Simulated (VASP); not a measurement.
ZrC:

```
Zr C
1.0
     0.00000    2.35021    2.35021
     2.35021    0.00000    2.35021
     2.35021    2.35021    0.00000
Zr C
1 1
Direct
  0.50000 0.50000 0.50000
  0.00000 0.00000 0.00000
```

```yaml
Program: VASP 6.6.1
Task: relaxation of cell and atoms
Functional: PBE
Dispersion: D3(BJ)
Potentials_or_basis: VASP PAW PBE potentials, release 64 (Zr_sv, C)
Cutoff: 600 eV
k_mesh: 16 × 16 × 16
Occupations: gaussian, width 0.1 eV
Spin: no spin polarisation
```

At the start: pressure -3.8 GPa; volume 12.98 Å³/atom.

**Question.** How do energy, volume and symmetry change on relaxing?

**Answer.** Over 3 steps the energy falls by 2.6 meV/atom and the volume is 12.76 Å³/atom (-1.7 %); space group Fm-3m (No. 225, to 0.1 Å) before and after.

The path:
| step | energy change (eV) | largest force (eV/Å) | pressure (GPa) | volume (Å³) |
| --- | --- | --- | --- | --- |
| 1 | 0.0000 | 0.0000 | -3.80 | 25.96 |
| 2 | 0.0094 | 0.0000 | 6.85 | 24.82 |
| 3 | -0.0053 | 0.0000 | -0.02 | 25.53 |

Final structure:
```
Zr C
1.0
     0.00000    2.33704    2.33704
     2.33704    0.00000    2.33704
     2.33704    2.33704    0.00000
Zr C
1 1
Direct
  0.50000 0.50000 0.50000
  0.00000 0.00000 0.00000
```

Timing: the PBE+D3(BJ) cell relaxation behind this (2 atoms in its input) needed 5 min (wall time) on one MPI rank of Intel Xeon 8481C. The command was `mpirun -np 1 vasp_std > vasp.out`. The host was shared, so the time is rough.
